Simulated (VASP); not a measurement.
# CN2O (P1) in VASP: a series of runs

Runs on CN2O. Level: PBE+D3(BJ). Tasks: single point.

Program: VASP 6.6.1. These are calculated values, not measurements. Logs are shortened: lines on timing, memory, paths and dates and some standing lists are left out, and cuts for length are marked.

### 1 The cell of the first run

The typed cell holds 16 atoms: a = 6.368 Å, b = 6.368 Å, c = 6.403 Å, α = 90.00°, β = 90.00°, γ = 90.00°.

### 2 Single point, PBE+D3(BJ)

Contents of INCAR:

```
  ALGO = Normal
  EDIFF = 1E-6
  ENCUT = 520
  GGA = PE
  ISIF = 2
  ISMEAR = -1
  IVDW = 12
  LASPH = T
  LCHARG = F
  LREAL = Auto
  LWAVE = F
  NBANDS = 54
  NELM = 100
  PREC = Accurate
  SIGMA = 0.1034
```

Contents of KPOINTS:

```
Automatic mesh
0
Gamma
  2 2 2
  0.5 0.5 0.5
```

Contents of POSCAR:

```
CN2O
1.0
    4.5026497556     -4.5026497556      0.0000000000
    4.5026497556      4.5026497556      0.0000000000
    0.0000000000      0.0000000000      6.4030879809
C N O
4 8 4
Direct
    0.5020751386     -0.1731206162      0.6793556504
    0.1350591392      1.0134319229      0.6120154856
    0.4223056652      0.4213757683      0.4222912457
    0.9273396170      0.7513103802      0.5271151997
    0.1012893573     -0.0328070154      0.1010323459
    0.0848132812      0.6115551174     -0.1339534928
    0.8501909337      0.4628363548      0.1436350715
    0.4942769526      1.2961572223      0.8837941969
    0.2403918934      0.6485006959     -0.0714675484
    0.1482965667      0.0760784246     -0.0266922773
    0.5926228210      1.1816459838      0.9589604295
    0.8728473706      0.3061759352      0.2232146434
    0.5552268410     -0.1879975228      0.5009187769
    0.0820148180      1.1504872200      0.5037381978
    0.2982340561      0.5139261603      0.3478196780
    0.9200904412      0.7233947068      0.3588057835
```

Potentials or basis: VASP PAW PBE potentials, release 64 (C, N, O).

Run with:

```
$ cat potpaw_PBE.64/C/POTCAR potpaw_PBE.64/N/POTCAR potpaw_PBE.64/O/POTCAR > POTCAR
$ mpirun -np 1 vasp_std > vasp.out
```

OUTCAR:

```text
EDIFF = 1E-6
   ENCUT = 520
   GGA = PE
   ISIF = 2
   ISMEAR = -1
   IVDW = 12
   LASPH = T
   LREAL = Auto
   NELM = 100
   PREC = Accurate
 IVDW          = 12

 ion  position               nearest neighbor table
   1  0.502  0.827  0.679-  13 1.20
   2  0.135  0.013  0.612-  14 1.16
   3  0.422  0.421  0.422-  15 1.09
   4  0.927  0.751  0.527-  16 1.09
   5  0.101  0.967  0.101-  10 1.11
   6  0.085  0.612  0.866-   9 1.09
[... 8 lines left out ...]
  15  0.298  0.514  0.348-   3 1.09
  16  0.920  0.723  0.359-   4 1.09

  LATTYP: Found a simple tetragonal cell.
 ALAT       =     6.3677083510
 C/A-ratio  =     1.0055561009

  Lattice vectors:

 A1 = (   4.5026497556,  -4.5026497556,   0.0000000000)
 A2 = (   4.5026497556,   4.5026497556,   0.0000000000)
 A3 = (   0.0000000000,   0.0000000000,   6.4030879809)

Analysis of symmetry for initial positions (statically):
=====================================================================
 Subroutine PRICEL returns:
 Original cell was already a primitive cell.

 Routine SETGRP: Setting up the symmetry group for a
 simple tetragonal supercell.

 Subroutine GETGRP returns: Found  1 space group operations
 (whereof  1 operations were pure point group operations)
 out of a pool of 16 trial point group operations.

The static configuration has the point symmetry C_1 .

Analysis of symmetry for dynamics (positions and initial velocities):
=====================================================================
 Subroutine PRICEL returns:
 Original cell was already a primitive cell.

 Routine SETGRP: Setting up the symmetry group for a
 simple tetragonal supercell.

 Subroutine GETGRP returns: Found  1 space group operations
 (whereof  1 operations were pure point group operations)
 out of a pool of 16 trial point group operations.

The dynamic configuration has the point symmetry C_1 .

 Subroutine INISYM returns: Found  1 space group operations
 (whereof  1 operations are pure point group operations),
 and found     1 'primitive' translations

----------------------------------------------------------------------------------------

                                     Primitive cell

  volume of cell :     259.6306

  direct lattice vectors                    reciprocal lattice vectors
     4.502649756 -4.502649756  0.000000000     0.111045724 -0.111045724  0.000000000
     4.502649756  4.502649756  0.000000000     0.111045724  0.111045724  0.000000000
     0.000000000  0.000000000  6.403087981     0.000000000  0.000000000  0.156174646

  length of vectors
     6.367708351  6.367708351  6.403087981     0.157042368  0.157042368  0.156174646

  position of ions in fractional coordinates (direct lattice)
     0.502075139  0.826879384  0.679355650
     0.135059139  0.013431923  0.612015486
     0.422305665  0.421375768  0.422291246
     0.927339617  0.751310380  0.527115200
     0.101289357  0.967192985  0.101032346
     0.084813281  0.611555117  0.866046507
[... 8 lines left out ...]
     0.298234056  0.513926160  0.347819678
     0.920090441  0.723394707  0.358805784

  ion indices of the primitive-cell ions
   primitive index   ion index
                 1           1
                 2           2
                 3           3
                 4           4
                 5           5
                 6           6
[... 8 lines left out ...]
                15          15
                16          16

----------------------------------------------------------------------------------------

 KPOINTS: Automatic mesh

Automatic generation of k-mesh.
 Grid dimensions read from file:
 generate k-points for:    2    2    2

 Generating k-lattice:

  Cartesian coordinates                     Fractional coordinates (reciprocal lattice)
     0.055522862 -0.055522862  0.000000000     0.500000000  0.000000000  0.000000000
     0.055522862  0.055522862  0.000000000     0.000000000  0.500000000  0.000000000
     0.000000000  0.000000000  0.078087323     0.000000000  0.000000000  0.500000000

  Length of vectors
     0.078521184  0.078521184  0.078087323

  Shift w.r.t. Gamma in fractional coordinates (k-lattice)
     0.500000000  0.500000000  0.500000000

 Subroutine IBZKPT returns following result:
 ===========================================

 Found      4 irreducible k-points:

 Following reciprocal coordinates:
            Coordinates               Weight
  0.250000  0.250000  0.250000      2.000000
 -0.250000  0.250000  0.250000      2.000000
 -0.250000 -0.250000  0.250000      2.000000
  0.250000 -0.250000  0.250000      2.000000
   k-points           NKPTS =      4   k-points in BZ     NKDIM =      4   number of bands    NBANDS=     54
   number of dos      NEDOS =    301   number of ions     NIONS =     16
   total plane-waves  NPLWV = 110592
   dimension x,y,z NGX =    48 NGY =   48 NGZ =   48
   dimension x,y,z NGXF=    96 NGYF=   96 NGZF=   96
   ions per type =               4   8   4
   NGX,Y,Z   is equivalent  to a cutoff of  12.53, 12.53, 12.46 a.u.
   NGXF,Y,Z  is equivalent  to a cutoff of  25.06, 25.06, 24.92 a.u.
 SYSTEM =  unknown system
   PREC   = accura    normal or accurate (medium, high low for compatibility)
   ISTART =      0    job   : 0-new  1-cont  2-samecut
   ICHARG =      2    charge: 1-file 2-atom 10-const
   ISPIN  =      1    spin polarized calculation?
   LNONCOLLINEAR =      F non collinear calculations
   LSORBIT =      F    spin-orbit coupling
   LASPH  =      T    aspherical Exc in radial PAW
   ENCUT  =  520.0 eV  38.22 Ry    6.18 a.u.  11.84 11.84 11.91*2*pi/ulx,y,z
   NELM   =    100;   NELMIN=  2; NELMDL= -5     # of ELM steps
   EDIFF  = 0.1E-05   stopping-criterion for ELM
   LREAL  =      T    real-space projection
   EDIFFG = 0.1E-04   stopping-criterion for IOM
   NSW    =      0    number of steps for IOM
   IBRION =     -1    ionic relax: 0-MD 1-quasi-New 2-CG
   NFREE  =      0    steps in history (QN), initial steepest desc. (CG)
   ISIF   =      2    stress and relaxation
   ISYM   =      2    0-nonsym 1-usesym 2-fastsym
   POTIM  = 0.5000    time-step for ionic-motion
   TEBEG  =    0.0;   TEEND  =   0.0 temperature during run
   PSTRESS=    0.0 pullay stress
   NELECT =      80.0000    total number of electrons
   NUPDOWN=      -1.0000    fix difference up-down
   EMIN   =  10.00;   EMAX   =-10.00  energy-range for DOS
   EFERMI =   0.00;   METHOD = LEGACY
   ISMEAR =    -1;   SIGMA  =   0.10  broadening in eV -4-tet -1-fermi 0-gaus
   EFERMI_NEDOS =   21; number of points for ismear=-14 and -15
   IALGO  =     38    algorithm
   IMIX   =      4    mixing-type and parameters
     AMIX     =   0.40;   BMIX     =  1.00
     AMIX_MAG =   1.60;   BMIX_MAG =  1.00
  volume/ion in A,a.u.               =      16.23       109.50
  Fermi-wavevector in a.u.,A,eV,Ry     =   1.105740  2.089545 16.635302  1.222660
  Thomas-Fermi vector in A             =   2.242231
   LORBIT       =      0    0 simple, 1 ext, 2 COOP (PROOUT), +10 PAW based schemes
   GGA     = PE    functional components
   LHFCALC =     F    Hartree Fock is set to
   AEXX    =    0.0000 exact exchange contribution
   IVDW    =    12    specifies the selected vdW correction
   LEPSILON=     F    determine dielectric tensor
   LRPA    =     F    only Hartree local field effects (RPA)
 non-spin polarized calculation
  energy-cutoff  :      520.00
  volume of cell :      259.63
 maximum number of plane-waves:      7001
   NGX = 23   NGY = 23   NGZ = 23

 number of electron      80.0000017 magnetization

 Free energy of the ion-electron system (eV)
  ---------------------------------------------------
  ext. energy  EPLUGINS =         0.00000000
  ---------------------------------------------------
  free energy    TOTEN  =      -121.26823607 eV

  energy without entropy =     -121.26823602  energy(sigma->0) =     -121.26823605

 E-fermi :  -0.3303     XC(G=0):  -7.5978

 val. band max:       -2.2813111402   @ k =  -0.2500   0.2500   0.2500
 cond. band min:       1.6280357706   @ k =   0.2500   0.2500   0.2500
 fundamental gap:      3.9093469108
 Fermi energy:        -0.3303243027

 k-point     1 :       0.2500    0.2500    0.2500
  band No.  band energies     occupation
      1     -25.1532      2.00000
      2     -24.9778      2.00000
      3     -23.9651      2.00000
      4     -23.9236      2.00000
      5     -23.6666      2.00000
      6     -23.4533      2.00000
[... 44 lines left out ...]
     51       3.5264      0.00000
     52       3.6097      0.00000

 k-point     2 :      -0.2500    0.2500    0.2500
  band No.  band energies     occupation
      1     -25.1538      2.00000
      2     -24.9770      2.00000
      3     -23.9674      2.00000
      4     -23.9219      2.00000
      5     -23.6667      2.00000
      6     -23.4524      2.00000
[... 44 lines left out ...]
     51       3.4591      0.00000
     52       3.5660      0.00000

 k-point     3 :      -0.2500   -0.2500    0.2500
  band No.  band energies     occupation
      1     -25.1532      2.00000
      2     -24.9777      2.00000
      3     -23.9667      2.00000
      4     -23.9215      2.00000
      5     -23.6675      2.00000
      6     -23.4527      2.00000
[... 44 lines left out ...]
     51       3.4890      0.00000
     52       3.5470      0.00000

 k-point     4 :       0.2500   -0.2500    0.2500
  band No.  band energies     occupation
      1     -25.1538      2.00000
      2     -24.9771      2.00000
      3     -23.9653      2.00000
      4     -23.9237      2.00000
      5     -23.6665      2.00000
      6     -23.4528      2.00000
[... 44 lines left out ...]
     51       3.4764      0.00000
     52       3.5325      0.00000
 [bands above 52 left out]

------------------------ aborting loop because EDIFF is reached ----------------------------------------

 Edisp (eV)   -1.38361

 E8    (eV) :    -0.3597

  FORCE on cell =-STRESS in cart. coord.  units (eV):
  Direction    XX          YY          ZZ          XY          YZ          ZX
  --------------------------------------------------------------------------------------
  -------------------------------------------------------------------------------------
  Total      14.37267    18.71468    14.89571    -2.23859    -3.66744     5.87453
  in kB      88.69359   115.48807    91.92127   -13.81430   -22.63171    36.25167
  external pressure =       98.70 kB  Pullay stress =        0.00 kB

 VOLUME and BASIS-vectors are now :
 -----------------------------------------------------------------------------
  energy-cutoff  :      520.00
  volume of cell :      259.63
      direct lattice vectors                 reciprocal lattice vectors
     4.502649756 -4.502649756  0.000000000     0.111045724 -0.111045724  0.000000000
     4.502649756  4.502649756  0.000000000     0.111045724  0.111045724  0.000000000
     0.000000000  0.000000000  6.403087981     0.000000000  0.000000000  0.156174646

 POSITION                                       TOTAL-FORCE (eV/Angst)
 -----------------------------------------------------------------------------------
      5.98382      1.46248      4.34997         1.169200     -1.149830     -4.428467
      0.66860     -0.54764      3.91879         0.884805      1.011411     -1.377097
      3.79880     -0.00419      2.70397         0.671117     -5.873936      2.648991
      7.55837     -0.79260      3.37516         0.675491      0.533678      6.439888
      4.81100      3.89886      0.64692         0.547077      0.200515     -0.029014
      3.13550      2.37173      5.54537        -2.733513      0.896408     -1.235263
[... 8 lines left out ...]
      3.65687      0.97119      2.22712        -0.905781      5.510974     -2.851229
      7.40004     -0.88565      2.29746        -0.301381     -0.423729     -5.979650
 -----------------------------------------------------------------------------------
    total drift:                                0.011029      0.000154      0.008101

  FREE ENERGIE OF THE ION-ELECTRON SYSTEM (eV)
  ---------------------------------------------------
  free  energy   TOTEN  =      -122.6518434120 eV

  energy  without entropy=     -122.6518433633  energy(sigma->0) =     -122.65184339
```

Wall time 68 s (1 thread of Intel Xeon Platinum 8124M at 3.00GHz (Skylake/Cascade Lake), shared host); peak memory 0.32 GiB.

What came out:

```
Free energy                : -122.6518 eV
Pressure                   : 9.9 GPa
Largest force              : 6.508 eV/Å
Band gap on the k mesh     : 3.91 eV
Dispersion energy per atom : -0.086 eV
```

Forces in eV/Å, atoms in the order of the input:
```
C    1.169 -1.150 -4.428
C    0.885  1.011 -1.377
C    0.671 -5.874  2.649
C    0.675  0.534  6.440
N    0.547  0.201 -0.029
N   -2.734  0.896 -1.235
N   -2.214 -1.995  0.627
N    0.628  5.702 -3.073
N    2.080 -1.882  1.211
N    0.052  0.453  0.568
N   -0.783 -5.893  2.603
N    1.230  2.203 -1.157
O   -0.818  1.921  4.429
O   -0.182 -1.215  1.604
O   -0.906  5.511 -2.851
O   -0.301 -0.424 -5.980
```

Caveat: the standard files for N, O and F lose accuracy on very short bonds; the cell stands under pressure; the atoms stand as in a frame of molecular dynamics; a shifted mesh leaves out Γ, where band edges can lie; forces of over 1 eV/Å act on the atoms, so gaps and moduli don't describe the material at rest.

(Continued in part 2 of 3.)
